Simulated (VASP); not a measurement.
# CdO2 (P-6m2) in VASP: notebook

Runs on CdO2. Level: r2SCAN+rVV10. Tasks: relaxation of cell and atoms, single point.

Program: VASP 6.6.1. These are calculated values, not measurements. Logs are shortened: lines on timing, memory, paths and dates and some standing lists are left out, and cuts for length are marked.

### Step 1. The cell of the first run

It takes space group P-6m2 (No. 187, hexagonal). The conventional cell has a = 2.821 Å, b = 2.821 Å, c = 6.287 Å, α = 90.00°, β = 90.00°, γ = 120.00°. Cd (site symmetry -6m2) has 6 Cd at 2.82 Å and 6 O at 3.01 Å within 3.7 Å. O (site symmetry 3m) has 1 O at 1.24 Å within 1.7 Å.

### Step 2. Relaxation of cell and atoms, r2SCAN+rVV10

POSCAR reads:

```
CdO2
1.0
    2.8214824262      0.0000000000      0.0000000000
   -1.4107412131      2.4434754574      0.0000000000
    0.0000000000      0.0000000000      6.2872811709
Cd O
1 2
Direct
    0.0000000000      0.0000000000      0.0000000000
    0.3333333333      0.6666666667      0.4016913582
    0.3333333333      0.6666666667      0.5983086418
```

INCAR.step1 reads:

```
PREC = Accurate
ENCUT = 600
ISMEAR = -1
SIGMA = 0.03
LREAL = False
LASPH = True
NELM = 80
GGA = PE
ALGO = Normal
EDIFF = 1E-4
LWAVE = True
LCHARG = False
```

INCAR.step2 reads:

```
PREC = Accurate
ENCUT = 600
EDIFF = 1E-6
ISMEAR = -1
SIGMA = 0.03
LREAL = False
LASPH = True
NELM = 80
ALGO = Normal
ISIF = 3
LWAVE = False
LCHARG = False
METAGGA = R2SCAN
LMIXTAU = True
LUSE_VDW = True
IVDW_NL = 2
BPARAM = 11.95
CPARAM = 0.0093
IBRION = 2
NSW = 100
EDIFFG = -0.01
ISTART = 1
```

KPOINTS reads:

```
regular mesh
0
Gamma
  12 12 4
```

Potentials or basis: VASP PAW PBE potentials, release 64 (Cd, O).

The run is started by

```console
$ cat potpaw_PBE.64/Cd/POTCAR potpaw_PBE.64/O/POTCAR > POTCAR
$ cp INCAR.step1 INCAR
$ mpirun -np 1 vasp_std > vasp.out
$ cp INCAR.step2 INCAR
$ mpirun -np 1 vasp_std > vasp.out
```

OUTCAR:

```text
PREC = Accurate
   ENCUT = 600
   EDIFF = 1E-6
   ISMEAR = -1
   LREAL = False
   LASPH = True
   NELM = 80
   ISIF = 3
   METAGGA = R2SCAN
   IVDW_NL = 2
   BPARAM = 11.95
   IBRION = 2
   NSW = 100
   EDIFFG = -0.01
   ISTART = 1

 ion  position               nearest neighbor table
   1  0.000  0.000  0.000-
   2  0.333  0.667  0.402-   3 1.24
   3  0.333  0.667  0.598-   2 1.24

  LATTYP: Found a hexagonal cell.
 ALAT       =     2.8214824262
 C/A-ratio  =     2.2283609185

  Lattice vectors:

 A1 = (   2.8214824262,   0.0000000000,   0.0000000000)
 A2 = (  -1.4107412131,   2.4434754574,   0.0000000000)
 A3 = (   0.0000000000,   0.0000000000,   6.2872811709)

Analysis of symmetry for initial positions (statically):
=====================================================================
 Subroutine PRICEL returns:
 Original cell was already a primitive cell.

 Routine SETGRP: Setting up the symmetry group for a
 hexagonal supercell.

 Subroutine GETGRP returns: Found 12 space group operations
 (whereof 12 operations were pure point group operations)
 out of a pool of 24 trial point group operations.

The static configuration has the point symmetry D_3h.

Analysis of symmetry for dynamics (positions and initial velocities):
=====================================================================
 Subroutine PRICEL returns:
 Original cell was already a primitive cell.

 Routine SETGRP: Setting up the symmetry group for a
 hexagonal supercell.

 Subroutine GETGRP returns: Found 12 space group operations
 (whereof 12 operations were pure point group operations)
 out of a pool of 24 trial point group operations.

The dynamic configuration has the point symmetry D_3h.

 Subroutine INISYM returns: Found 12 space group operations
 (whereof 12 operations are pure point group operations),
 and found     1 'primitive' translations

----------------------------------------------------------------------------------------

                                     Primitive cell

  volume of cell :      43.3459

  direct lattice vectors                    reciprocal lattice vectors
     2.821482426  0.000000000  0.000000000     0.354423615  0.204626569  0.000000000
    -1.410741213  2.443475457  0.000000000     0.000000000  0.409253139  0.000000000
     0.000000000  0.000000000  6.287281171     0.000000000  0.000000000  0.159051261

  length of vectors
     2.821482426  2.821482426  6.287281171     0.409253139  0.409253139  0.159051261

  position of ions in fractional coordinates (direct lattice)
     0.000000000  0.000000000  0.000000000
     0.333333333  0.666666667  0.401691358
     0.333333333  0.666666667  0.598308642

  ion indices of the primitive-cell ions
   primitive index   ion index
                 1           1
                 2           2
                 3           3

----------------------------------------------------------------------------------------

 KPOINTS: regular mesh

Automatic generation of k-mesh.
 Grid dimensions read from file:
 generate k-points for:   12   12    4

 Generating k-lattice:

  Cartesian coordinates                     Fractional coordinates (reciprocal lattice)
     0.029535301  0.017052214  0.000000000     0.083333333  0.000000000  0.000000000
     0.000000000  0.034104428  0.000000000     0.000000000  0.083333333  0.000000000
     0.000000000  0.000000000  0.039762815     0.000000000  0.000000000  0.250000000

  Length of vectors
     0.034104428  0.034104428  0.039762815

  Shift w.r.t. Gamma in fractional coordinates (k-lattice)
     0.000000000  0.000000000  0.000000000

 Subroutine IBZKPT returns following result:
 ===========================================

 Found     57 irreducible k-points:

 Following reciprocal coordinates:
            Coordinates               Weight
  0.000000  0.000000  0.000000      1.000000
  0.083333  0.000000  0.000000      6.000000
  0.166667  0.000000  0.000000      6.000000
  0.250000  0.000000  0.000000      6.000000
  0.333333  0.000000  0.000000      6.000000
  0.416667  0.000000  0.000000      6.000000
[... 16 lines left out ...]
  0.250000  0.000000  0.250000     12.000000
  0.333333  0.000000  0.250000     12.000000
 [... further k-points ...]
   k-points           NKPTS =     57   k-points in BZ     NKDIM =     57   number of bands    NBANDS=     16
   number of dos      NEDOS =    301   number of ions     NIONS =      3
   total plane-waves  NPLWV =  28800
   dimension x,y,z NGX =    24 NGY =   24 NGZ =   50
   dimension x,y,z NGXF=    48 NGYF=   48 NGZF=  100
   ions per type =               1   2
   NGX,Y,Z   is equivalent  to a cutoff of  14.14, 14.14, 13.22 a.u.
   NGXF,Y,Z  is equivalent  to a cutoff of  28.28, 28.28, 26.44 a.u.
 SYSTEM =  unknown system
   PREC   = accura    normal or accurate (medium, high low for compatibility)
   ISTART =      1    job   : 0-new  1-cont  2-samecut
   ICHARG =      0    charge: 1-file 2-atom 10-const
   ISPIN  =      1    spin polarized calculation?
   LNONCOLLINEAR =      F non collinear calculations
   LSORBIT =      F    spin-orbit coupling
   LASPH  =      T    aspherical Exc in radial PAW
   ENCUT  =  600.0 eV  44.10 Ry    6.64 a.u.   5.64  5.64 12.56*2*pi/ulx,y,z
   NELM   =     80;   NELMIN=  2; NELMDL=  0     # of ELM steps
   EDIFF  = 0.1E-05   stopping-criterion for ELM
   LREAL  =      F    real-space projection
   EDIFFG = -.1E-01   stopping-criterion for IOM
   NSW    =    100    number of steps for IOM
   IBRION =      2    ionic relax: 0-MD 1-quasi-New 2-CG
   NFREE  =      1    steps in history (QN), initial steepest desc. (CG)
   ISIF   =      3    stress and relaxation
   ISYM   =      2    0-nonsym 1-usesym 2-fastsym
   POTIM  = 0.5000    time-step for ionic-motion
   TEBEG  =    0.0;   TEEND  =   0.0 temperature during run
   PSTRESS=    0.0 pullay stress
   NELECT =      24.0000    total number of electrons
   NUPDOWN=      -1.0000    fix difference up-down
   EMIN   =  10.00;   EMAX   =-10.00  energy-range for DOS
   EFERMI =   0.00;   METHOD = LEGACY
   ISMEAR =    -1;   SIGMA  =   0.03  broadening in eV -4-tet -1-fermi 0-gaus
   EFERMI_NEDOS =   21; number of points for ismear=-14 and -15
   IALGO  =     38    algorithm
   IMIX   =      4    mixing-type and parameters
     AMIX     =   0.40;   BMIX     =  1.00
     AMIX_MAG =   1.60;   BMIX_MAG =  1.00
  volume/ion in A,a.u.               =      14.45        97.50
  Fermi-wavevector in a.u.,A,eV,Ry     =   1.344299  2.540357 24.587626  1.807140
  Thomas-Fermi vector in A             =   2.472304
   LORBIT       =      0    0 simple, 1 ext, 2 COOP (PROOUT), +10 PAW based schemes
   METAGGA = R2SCAN    functional components
   LHFCALC =     F    Hartree Fock is set to
   AEXX    =    0.0000 exact exchange contribution
   IVDW_NL    =     2    kernel type
   BPARAM     =11.9500
   IVDW    =     0    specifies the selected vdW correction
   LEPSILON=     F    determine dielectric tensor
   LRPA    =     F    only Hartree local field effects (RPA)
 conjugate gradient relaxation of ions
 non-spin polarized calculation
  energy-cutoff  :      600.00
  volume of cell :       43.35
 maximum number of plane-waves:      1468
 NGX is ok and might be reduce to    24

--------------------------------------- Ionic step        1  -------------------------------------------

 number of electron      24.0000009 magnetization

 Free energy of the ion-electron system (eV)
  ---------------------------------------------------
  ext. energy  EPLUGINS =         0.00000000
  ---------------------------------------------------
  free energy    TOTEN  =       -30.76214922 eV

  energy without entropy =      -30.75272677  energy(sigma->0) =      -30.75743799

------------------------ aborting loop because EDIFF is reached ----------------------------------------

  FORCE on cell =-STRESS in cart. coord.  units (eV):
  Direction    XX          YY          ZZ          XY          YZ          ZX
  --------------------------------------------------------------------------------------
  -------------------------------------------------------------------------------------
  Total        0.0086882      0.0086882      1.0094205      0.0000000      0.0000000      0.0000000
  in kB        0.3211392      0.3211392     37.3107940      0.0000000      0.0000000      0.0000000
  external PRESSURE =      12.6510241 kB  Pullay stress =       0.0000000 kB
[... 92 lines left out ...]
  FREE ENERGIE OF THE ION-ELECTRON SYSTEM (eV)
  ---------------------------------------------------
  free  energy   TOTEN  =       -30.7724128866 eV

  energy  without entropy=      -30.7627131333  energy(sigma->0) =      -30.76756301

[... ionic steps 4 to 35 ...]

--------------------------------------- Ionic step       36  -------------------------------------------

 number of electron      24.0000000 magnetization

------------------------ aborting loop because EDIFF is reached ----------------------------------------

  FORCE on cell =-STRESS in cart. coord.  units (eV):
  Direction    XX          YY          ZZ          XY          YZ          ZX
  --------------------------------------------------------------------------------------
  -------------------------------------------------------------------------------------
  Total       -0.0316404     -0.0316404     -0.1959665     -0.0000000      0.0000000     -0.0000000
  in kB       -1.2321563     -1.2321563     -7.6314166     -0.0000000      0.0000000     -0.0000000
  external PRESSURE =      -3.3652431 kB  Pullay stress =       0.0000000 kB
[... 59 lines left out ...]
  energy  without entropy=      -30.8245021607  energy(sigma->0) =      -30.82939016

--------------------------------------- Ionic step       38  -------------------------------------------

 number of electron      24.0000000 magnetization

 Free energy of the ion-electron system (eV)
  ---------------------------------------------------
  ext. energy  EPLUGINS =         0.00000000
  ---------------------------------------------------
  free energy    TOTEN  =       -30.83437016 eV

  energy without entropy =      -30.82457067  energy(sigma->0) =      -30.82947041

 E-fermi :   1.7227     XC(G=0): -11.2658

 val. band max:        1.7055836611   @ k =   0.5000   0.0000   0.5000
 cond. band min:       1.7271194775   @ k =   0.4167   0.0833   0.0000
 fundamental gap:      0.0215358164
 Fermi energy:         1.7227164395

 k-point     1 :       0.0000    0.0000    0.0000
  band No.  band energies     occupation
      1     -24.6141      2.00000
      2     -14.2813      2.00000
      3      -8.1727      2.00000
      4      -7.4591      2.00000
      5      -7.4547      2.00000
      6      -7.4547      2.00000
[... 8 lines left out ...]
     15      10.4378      0.00000
     16      12.0923      0.00000
[... 420 lines left out ...]
  band No.  band energies     occupation
      1     -24.3381      2.00000
      2     -13.8842      2.00000
      3      -8.1308      2.00000
      4      -7.5145      2.00000
      5      -6.9076      2.00000
      6      -6.7218      2.00000
[... 8 lines left out ...]
     15       9.1660      0.00000
     16      11.5950      0.00000

 [... further k-points ...]
[... 5 lines left out ...]
  --------------------------------------------------------------------------------------
  -------------------------------------------------------------------------------------
  Total       -0.0247450     -0.0247450     -0.0073439      0.0000000      0.0000000     -0.0000000
  in kB       -0.9645446     -0.9645446     -0.2862592      0.0000000      0.0000000     -0.0000000
  external PRESSURE =      -0.7384495 kB  Pullay stress =       0.0000000 kB
[... 18 lines left out ...]
  FREE ENERGIE OF THE ION-ELECTRON SYSTEM (eV)
  ---------------------------------------------------
  free  energy   TOTEN  =       -30.8343701613 eV

  energy  without entropy=      -30.8245706675  energy(sigma->0) =      -30.82947041

 reached required accuracy - stopping structural energy minimisation
```

It took 55 min on 1 thread of Intel Xeon 6975P-C (Granite Rapids), shared host; peak memory 0.32 GiB.

Results:

* Free energy: -30.8344 eV
* Relaxed volume: 13.70 Å³/atom
* Relaxed cell: a = 2.912 Å, b = 2.912 Å, c = 5.595 Å, α = 90.00°, β = 90.00°, γ = 120.00°
* Space group after relaxing (to 0.1 Å): P-6m2 (No. 187)
* Energy gained by relaxing: 24.1 meV/atom
* Ionic steps: 38
* Pressure after relaxing: -0.1 GPa
* Largest force after relaxing: 0.010 eV/Å
* Band gap on the k mesh: zero (bands 12 and 13 overlap by 0.57 eV)

Forces on the atoms (eV/Å):
```
Cd   0.000  0.000  0.000
O    0.000  0.000  0.010
O    0.000  0.000 -0.010
```

The path:
```csv
step,energy change (eV),largest force (eV/Å),pressure (GPa),volume (Å³)
1,0.0000,1.2378,1.27,43.35
2,0.3414,4.7149,-9.38,44.06
3,-0.0103,0.0480,-0.82,43.44
4,-0.0104,0.0615,-0.64,43.43
5,-0.0104,0.0813,-0.60,43.43
6,-0.0154,0.0968,-0.48,43.17
7,-0.0289,0.2033,0.09,42.38
8,-0.0478,0.6561,2.09,40.78
9,0.0460,2.3827,11.58,37.50
10,-0.0378,1.4359,4.31,40.13
11,-0.0381,1.4240,4.31,40.12
12,-0.0390,1.3895,4.30,40.08
13,-0.0407,1.3258,4.29,39.99
14,-0.0436,1.2130,4.29,39.82
15,-0.0476,1.0078,4.38,39.48
16,-0.0408,0.4964,5.21,38.79
17,-0.0478,0.9114,4.58,39.29
18,-0.0499,0.8297,4.30,39.35
19,-0.0551,0.5824,3.48,39.54
20,-0.0604,0.0885,1.95,39.92
21,-0.0607,0.0576,1.51,40.04
22,-0.0613,0.0445,1.46,40.08
23,-0.0629,0.0053,1.32,40.20
24,-0.0654,0.0734,1.05,40.45
25,-0.0679,0.2325,0.55,40.94
26,-0.0680,0.2798,0.42,41.09
27,-0.0688,0.0563,-0.50,41.30
28,-0.0688,0.0204,-0.29,41.25
29,-0.0692,0.0252,-0.29,41.25
30,-0.0701,0.0394,-0.31,41.25
31,-0.0716,0.0478,-0.30,41.25
32,-0.0716,0.0436,-0.14,41.25
33,-0.0719,0.0343,-0.19,41.25
34,-0.0720,0.0427,-0.24,41.25
35,-0.0721,0.0391,-0.23,41.25
36,-0.0720,0.1292,-0.34,41.14
37,-0.0721,0.0421,-0.28,41.20
38,-0.0722,0.0100,-0.07,41.10
```

Final structure:
```yaml
crystal:
  lattice:
    - [2.91244, 0.00000, 0.00000]
    - [-1.45622, 2.52225, 0.00000]
    - [0.00000, 0.00000, 5.59538]
  atoms:
    - { symbol: Cd, position: [0.00000, 0.00000, 0.00000] }
    - { symbol: O, position: [0.33333, 0.66667, 0.38541] }
    - { symbol: O, position: [0.33333, 0.66667, 0.61459] }
```

Levels at points of the mesh, in eV from the Fermi level:
| k point | band 8 | band 9 | band 10 | band 11 | band 12 | band 13 | band 14 | band 15 | band 16 |
| --- | --- | --- | --- | --- | --- | --- | --- | --- | --- |
| (0.00, 0.00, 0.00) | -8.29 | -5.24 | -5.24 | -3.11 | 0.44 | 0.44 | 3.17 | 8.72 | 10.37 |
| (0.50, 0.00, 0.00) | -7.74 | -7.17 | -5.73 | -1.77 | 0.10 | 0.86 | 2.65 | 7.61 | 10.06 |
| (0.00, 0.00, 0.50) | -8.29 | -5.24 | -5.24 | -4.84 | 0.43 | 0.43 | 5.06 | 9.26 | 9.94 |
| (0.50, 0.00, 0.50) | -7.63 | -6.92 | -5.64 | -2.21 | -0.02 | 0.48 | 3.19 | 8.43 | 9.63 |

Caveat: the standard files for N, O and F lose accuracy on very short bonds; semilocal functionals underestimate gaps, and a narrow one can read as zero; the PAW data sets were made with another functional, which shifts forces and pressure a little.

### Step 3. Single point, r2SCAN+rVV10

This run uses another cell than the first one, of 13.67 Å³/atom.

POSCAR reads:

```
CdO2
1.0
    2.8938347224      0.0000000000      0.0000000000
   -1.4469173612      2.5061343839      0.0000000000
    0.0000000000      0.0000000000      5.6531664260
Cd O
1 2
Direct
    0.0000000000      0.0000000000      0.0000000000
    0.3333333333      0.6666666667      0.3882523237
    0.3333333333      0.6666666667      0.6117476763
```

INCAR.step1 reads:

```
SYSTEM = CdO2
PREC     = Accurate       ! precision mode
ENCUT    = 660            ! plane-wave cutoff, eV
ISMEAR   = -1             ! smearing method
SIGMA    = 0.03           ! smearing width, eV
LREAL    = .False.        ! projectors in reciprocal space
LASPH    = .True.         ! aspherical terms in the spheres
NELM     = 120            ! most SCF steps
NBANDS   = 19             ! bands
GGA      = PE             ! functional
ALGO     = Normal         ! electronic algorithm
EDIFF    = 1E-5           ! SCF threshold, eV
LWAVE    = .True.         ! write WAVECAR
LCHARG   = .False.        ! write CHGCAR
GGA_COMPAT= .False.
```

INCAR.step2 reads:

```
SYSTEM = CdO2
PREC     = Accurate       ! precision mode
ENCUT    = 660            ! plane-wave cutoff, eV
EDIFF    = 1E-6           ! SCF threshold, eV
ISMEAR   = -1             ! smearing method
SIGMA    = 0.03           ! smearing width, eV
LREAL    = .False.        ! projectors in reciprocal space
LASPH    = .True.         ! aspherical terms in the spheres
NELM     = 120            ! most SCF steps
ALGO     = Normal         ! electronic algorithm
ISIF     = 2              ! what is computed and relaxed
LWAVE    = .False.        ! write WAVECAR
LCHARG   = .False.        ! write CHGCAR
METAGGA  = R2SCAN         ! meta-GGA
LMIXTAU  = .True.       
LUSE_VDW = .True.       
IVDW_NL  = 2            
BPARAM   = 11.95        
CPARAM   = 0.0093       
NBANDS   = 19             ! bands
ISTART   = 1            
GGA_COMPAT= .False.
```

KPOINTS reads:

```
regular mesh
0
Gamma
  12 12 6
  0 0 0
```

Potentials or basis: VASP PAW PBE potentials, release 64 (Cd, O).

The run is started by

```console
$ cat potpaw_PBE.64/Cd/POTCAR potpaw_PBE.64/O/POTCAR > POTCAR
$ cp INCAR.step1 INCAR
$ mpirun -np 1 vasp_std > vasp.out
$ cp INCAR.step2 INCAR
$ mpirun -np 1 vasp_std > vasp.out
```

Run time: 6.1 min. Hardware: 1 thread of Intel Xeon 8481C, shared host; peak memory 0.34 GiB.

The run converged. Its results:

```
Free energy            : -30.8227 eV
Pressure               : 1.4 GPa
Largest force          : 0.867 eV/Å
Band gap on the k mesh : zero (bands 12 and 13 overlap by 0.60 eV)
```

Forces on the atoms (eV/Å):
```
Cd   0.000  0.000  0.000
O    0.000  0.000 -0.867
O    0.000  0.000  0.867
```

Stress tensor (GPa, compression positive):
```
0.18 0.00 0.00
0.00 0.18 0.00
0.00 0.00 3.97
```

Levels at points of the mesh, in eV from the Fermi level:
```csv
k point,band 9,band 10,band 11,band 12,band 13,band 14,band 15,band 16
"(0.00, 0.00, 0.00)",-5.52,-5.52,-3.43,0.46,0.46,2.95,8.67,10.70
"(0.50, 0.00, 0.00)",-7.41,-6.01,-1.80,0.11,0.64,2.53,7.79,9.96
"(0.00, 0.00, 0.50)",-5.51,-5.51,-5.07,0.45,0.45,4.76,9.64,9.71
"(0.50, 0.00, 0.50)",-7.14,-5.93,-2.22,0.00,0.33,3.07,8.19,9.99
```

Caveat: semilocal functionals underestimate gaps, and a narrow one can read as zero; the PAW data sets were made with another functional, which shifts forces and pressure a little.

The gap in the log of VASP goes by the Fermi energy; the results here count the filled bands.